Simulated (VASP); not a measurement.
# LaSb (Fm-3m) in VASP: further runs, part 2 of 2

VASP 6.6.1. Earlier steps stand in the parts before.

### Step 3. Relaxation of cell and atoms, LDA

This run uses another cell than the first one, of 34.17 Å³/atom.

INCAR reads:

```
SYSTEM = LaSb
ALGO     = Normal         ! electronic algorithm
EDIFF    = 1E-7           ! SCF threshold, eV
EDIFFG   = -0.002         ! ionic threshold
ENCUT    = 500            ! plane-wave cutoff, eV
GGA_COMPAT= .FALSE.      
IBRION   = 2              ! ionic algorithm
ISIF     = 3              ! what is computed and relaxed
ISMEAR   = 0              ! smearing method
LASPH    = .TRUE.         ! aspherical terms in the spheres
LCHARG   = .FALSE.        ! write CHGCAR
LMAXMIX  = 6              ! l up to which the mixer works
LREAL    = .FALSE.        ! projectors in reciprocal space
LWAVE    = .FALSE.        ! write WAVECAR
NELM     = 200            ! most SCF steps
NELMIN   = 4            
NSW      = 100            ! ionic steps
PREC     = Accurate       ! precision mode
SIGMA    = 0.1            ! smearing width, eV
```

KPOINTS reads:

```
k-points
0
G
  12 12 12
  0 0 0
```

POSCAR reads:

```
LaSb
1.0
    0.0000000000      3.2450000000      3.2450000000
    3.2450000000      0.0000000000      3.2450000000
    3.2450000000      3.2450000000      0.0000000000
La Sb
1 1
Direct
    0.0000000000      0.0000000000      0.0000000000
    0.5000000000      0.5000000000      0.5000000000
```

Potentials or basis: VASP PAW LDA potentials, release 64 (La, Sb).

Command:

```console
$ cat potpaw_LDA.64/La/POTCAR potpaw_LDA.64/Sb/POTCAR > POTCAR
$ mpirun -np 1 vasp_std > vasp.out
```

OUTCAR:

```text
SYSTEM = LaSb
   EDIFF = 1E-7
   EDIFFG = -0.002
   ENCUT = 500
   IBRION = 2
   ISIF = 3
   ISMEAR = 0
   LASPH = .TRUE.
   LREAL = .FALSE.
   NELM = 200
   NELMIN = 4
   NSW = 100
   PREC = Accurate

 ion  position               nearest neighbor table
   1  0.000  0.000  0.000-   2 3.25   2 3.25   2 3.25   2 3.25   2 3.25   2 3.25
   2  0.500  0.500  0.500-   1 3.25   1 3.25   1 3.25   1 3.25   1 3.25   1 3.25

  LATTYP: Found a face centered cubic cell.
 ALAT       =     6.4900000000

  Lattice vectors:

 A1 = (   0.0000000000,   3.2450000000,   3.2450000000)
 A2 = (   3.2450000000,   0.0000000000,   3.2450000000)
 A3 = (   3.2450000000,   3.2450000000,   0.0000000000)

Analysis of symmetry for initial positions (statically):
=====================================================================
 Subroutine PRICEL returns:
 Original cell was already a primitive cell.

 Routine SETGRP: Setting up the symmetry group for a
 face centered cubic supercell.

 Subroutine GETGRP returns: Found 48 space group operations
 (whereof 48 operations were pure point group operations)
 out of a pool of 48 trial point group operations.

The static configuration has the point symmetry O_h .

Analysis of symmetry for dynamics (positions and initial velocities):
=====================================================================
 Subroutine PRICEL returns:
 Original cell was already a primitive cell.

 Routine SETGRP: Setting up the symmetry group for a
 face centered cubic supercell.

 Subroutine GETGRP returns: Found 48 space group operations
 (whereof 48 operations were pure point group operations)
 out of a pool of 48 trial point group operations.

The dynamic configuration has the point symmetry O_h .

 Subroutine INISYM returns: Found 48 space group operations
 (whereof 48 operations are pure point group operations),
 and found     1 'primitive' translations

[... 127 lines left out ...]
 Gauss-broadening in eV      SIGMA  =   0.10
  energy-cutoff  :      500.00
  volume of cell :       68.34
 maximum number of plane-waves:      1807
 NGX is ok and might be reduce to    36

--------------------------------------- Ionic step        1  -------------------------------------------

 number of electron      15.9999999 magnetization

 Free energy of the ion-electron system (eV)
  ---------------------------------------------------
  ext. energy  EPLUGINS =         0.00000000
  ---------------------------------------------------
  free energy    TOTEN  =       -12.89139017 eV

  energy without entropy =      -12.89027747  energy(sigma->0) =      -12.89083382

------------------------ aborting loop because EDIFF is reached ----------------------------------------

  FORCE on cell =-STRESS in cart. coord.  units (eV):
  Direction    XX          YY          ZZ          XY          YZ          ZX
  --------------------------------------------------------------------------------------
  -------------------------------------------------------------------------------------
  Total       -0.9665843     -0.9665843     -0.9665843      0.0000000     -0.0000000      0.0000000
  in kB      -22.6608519    -22.6608519    -22.6608519      0.0000000     -0.0000000      0.0000000
  external PRESSURE =     -22.6608519 kB  Pullay stress =       0.0000000 kB
[... 59 lines left out ...]
--------------------------------------- Ionic step        3  -------------------------------------------

 number of electron      16.0000000 magnetization

 Free energy of the ion-electron system (eV)
  ---------------------------------------------------
  ext. energy  EPLUGINS =         0.00000000
  ---------------------------------------------------
  free energy    TOTEN  =       -12.91126377 eV

  energy without entropy =      -12.91013706  energy(sigma->0) =      -12.91070041

 E-fermi :   6.9235     XC(G=0):  -9.7771

 val. band max:        6.8753040655   @ k =   0.0833   0.0000   0.0000
 cond. band min:       6.9626035699   @ k =   0.0833   0.0833   0.0000
 fundamental gap:      0.0872995043
 Fermi energy:         6.9235337131

 k-point     1 :       0.0000    0.0000    0.0000
  band No.  band energies     occupation
      1     -25.3409      2.00000
      2      -9.0082      2.00000
      3      -9.0082      2.00000
      4      -9.0082      2.00000
      5      -2.1441      2.00000
      6       7.1332      0.00303
      7       7.1332      0.00303
      8       7.1332      0.00303
      9       8.1665      0.00000
     10       8.1665      0.00000
     11       8.1665      0.00000
     12       8.8412      0.00000
[... 331 lines left out ...]
 k-point    24 :      -0.4167    0.1667    0.0000
  band No.  band energies     occupation
      1     -25.3149      2.00000
      2      -9.3755      2.00000
      3      -9.0927      2.00000
      4      -9.0368      2.00000
      5      -0.8721      2.00000
      6       3.9664      2.00000
      7       5.3545      2.00000
      8       5.3816      2.00000
      9       8.7034      0.00000
     10       8.8836      0.00000
     11       8.9391      0.00000
     12       9.1285      0.00000

 [... further k-points ...]
[... 5 lines left out ...]
  --------------------------------------------------------------------------------------
  -------------------------------------------------------------------------------------
  Total       -0.0038183     -0.0038183     -0.0038183      0.0000000      0.0000000      0.0000000
  in kB       -0.0932080     -0.0932080     -0.0932080      0.0000000      0.0000000      0.0000000
  external PRESSURE =      -0.0932080 kB  Pullay stress =       0.0000000 kB
[... 17 lines left out ...]
  FREE ENERGIE OF THE ION-ELECTRON SYSTEM (eV)
  ---------------------------------------------------
  free  energy   TOTEN  =       -12.9112637682 eV

  energy  without entropy=      -12.9101370560  energy(sigma->0) =      -12.91070041

 reached required accuracy - stopping structural energy minimisation
```

Wall time 1.8 min (1 thread of Intel Xeon 8481C, shared host); peak memory 0.24 GiB.

What came out:

```
Free energy                           : -12.9113 eV
Relaxed volume                        : 32.82 Å³/atom
Relaxed cell                          : a = 4.528 Å, b = 4.528 Å, c = 4.528 Å, α = 60.00°, β = 60.00°, γ = 60.00°
Space group after relaxing (to 0.1 Å) : Fm-3m (No. 225)
Energy gained by relaxing             : 9.9 meV/atom
Ionic steps                           : 3
Pressure after relaxing               : 0.0 GPa
Band gap on the k mesh                : zero (bands 8 and 9 overlap by 0.48 eV)
```

Step by step:
```csv
step,energy change (eV),largest force (eV/Å),pressure (GPa),volume (Å³)
1,0.0000,0.0000,-2.27,68.34
2,-0.0083,0.0000,1.96,63.67
3,-0.0199,0.0000,-0.01,65.63
```

Final structure:
```yaml
crystal:
  lattice:
    - [0.00000, 3.20158, 3.20158]
    - [3.20158, 0.00000, 3.20158]
    - [3.20158, 3.20158, 0.00000]
  atoms:
    - { symbol: La, position: [0.00000, 0.00000, 0.00000] }
    - { symbol: Sb, position: [0.50000, 0.50000, 0.50000] }
```

Caveat: semilocal functionals underestimate gaps, and a narrow one can read as zero; spin-orbit coupling is left out, which moves the levels of the heavy elements. LDA usually gives volumes a few per cent too small.

### Step 4. Single point, LDA

This run uses another cell than the first one, of 34.17 Å³/atom.

INCAR reads:

```
SYSTEM = LaSb
PREC = Accurate
ENCUT = 500
EDIFF = 1E-6
ISMEAR = 0
SIGMA = 0.1
LREAL = .False.
LASPH = .True.
NELM = 200
ALGO = Normal
ISIF = 2
LWAVE = .False.
LCHARG = .False.
GGA = CA
NBANDS = 15
GGA_COMPAT = .False.
LMAXMIX = 6
```

KPOINTS reads:

```
regular mesh
0
Gamma
  6 6 6
  0 0 0
```

POSCAR is that of step 3.

Potentials or basis: VASP PAW LDA potentials, release 64 (La, Sb).

Command:

```console
$ cat potpaw_LDA.64/La/POTCAR potpaw_LDA.64/Sb/POTCAR > POTCAR
$ mpirun -np 1 vasp_std > vasp.out
```

OUTCAR:

```text
SYSTEM = LaSb
   PREC = Accurate
   ENCUT = 500
   EDIFF = 1E-6
   ISMEAR = 0
   LREAL = .False.
   LASPH = .True.
   NELM = 200
   ISIF = 2
   GGA = CA

 ion  position               nearest neighbor table
   1  0.000  0.000  0.000-   2 3.25   2 3.25   2 3.25   2 3.25   2 3.25   2 3.25
   2  0.500  0.500  0.500-   1 3.25   1 3.25   1 3.25   1 3.25   1 3.25   1 3.25

  LATTYP: Found a face centered cubic cell.
 ALAT       =     6.4900000000

  Lattice vectors:

 A1 = (   0.0000000000,   3.2450000000,   3.2450000000)
 A2 = (   3.2450000000,   0.0000000000,   3.2450000000)
[... 464 lines left out ...]

  FORCE on cell =-STRESS in cart. coord.  units (eV):
  Direction    XX          YY          ZZ          XY          YZ          ZX
  --------------------------------------------------------------------------------------
  -------------------------------------------------------------------------------------
  Total       -0.9328552     -0.9328552     -0.9328552      0.0000000      0.0000000     -0.0000000
  in kB      -21.8700977    -21.8700977    -21.8700977      0.0000000      0.0000000     -0.0000000
  external PRESSURE =     -21.8700977 kB  Pullay stress =       0.0000000 kB

 VOLUME and BASIS-vectors are now :
 -----------------------------------------------------------------------------
  energy-cutoff  :      500.00
  volume of cell :       68.34
      direct lattice vectors                 reciprocal lattice vectors
     0.000000000  3.245000000  3.245000000    -0.154083205  0.154083205  0.154083205
     3.245000000  0.000000000  3.245000000     0.154083205 -0.154083205  0.154083205
     3.245000000  3.245000000  0.000000000     0.154083205  0.154083205 -0.154083205

 POSITION                                       TOTAL-FORCE (eV/Angst)
 -----------------------------------------------------------------------------------
      0.00000      0.00000      0.00000         0.000000     -0.000000      0.000000
      3.24500      3.24500      3.24500        -0.000000      0.000000     -0.000000
 -----------------------------------------------------------------------------------
    total drift:                                0.000000      0.000000      0.000000

  FREE ENERGIE OF THE ION-ELECTRON SYSTEM (eV)
  ---------------------------------------------------
  free  energy   TOTEN  =       -12.8843496922 eV

  energy  without entropy=      -12.8824302278  energy(sigma->0) =      -12.88338996
```

stdout:

```text
POSCAR found type information on POSCAR LaSb
 POSCAR found :  2 types and       2 ions
 scaLAPACK will be used
 LDA part: xc-table for (Slater(with rela. corr.)+CA(PZ))
 , standard interpolation
 POSCAR, INCAR and KPOINTS ok, starting setup
 FFT: planning ... GRIDC
 FFT: planning ... GRID_SOFT
 FFT: planning ... GRID
 WAVECAR not read
 entering main loop
```

Wall time 13 s (1 thread of Intel Xeon 8481C, shared host); peak memory 0.19 GiB.

Results:

| Item | Value |
| --- | --- |
| Free energy | -12.8843 eV |
| Pressure | -2.2 GPa |
| Band gap on the k mesh | zero (bands 8 and 9 overlap by 0.46 eV) |

Caveat: semilocal functionals underestimate gaps, and a narrow one can read as zero; spin-orbit coupling is left out, which moves the levels of the heavy elements.

### Step 5. The runs side by side

| task | cell | k mesh | gap on the mesh (eV) | pressure (GPa) |
| --- | --- | --- | --- | --- |
| single point | a = 4.526 Å, angles 60.0°, 2 atoms | 12 × 12 × 12 | none | 0.1 |
| relaxation of cell and atoms | relaxed from a = 4.589 Å, angles 60.0°, 2 atoms | 12 × 12 × 12 | none | 0.0 |
| single point | a = 4.589 Å, angles 60.0°, 2 atoms | 6 × 6 × 6 | none | -2.2 |

Alike in all rows: level LDA; potentials or basis VASP PAW LDA potentials, release 64 (La, Sb); no spin polarisation; cutoff (eV) 500; smearing gaussian 0.1 eV.

Caveats: semilocal functionals underestimate gaps, and a narrow one can read as zero; spin-orbit coupling is left out, which moves the levels of the heavy elements.

Total energies depend on the potentials used, so only differences within one code and one set of settings carry meaning.

The gap in the log of VASP goes by the Fermi energy; the results here count the filled bands.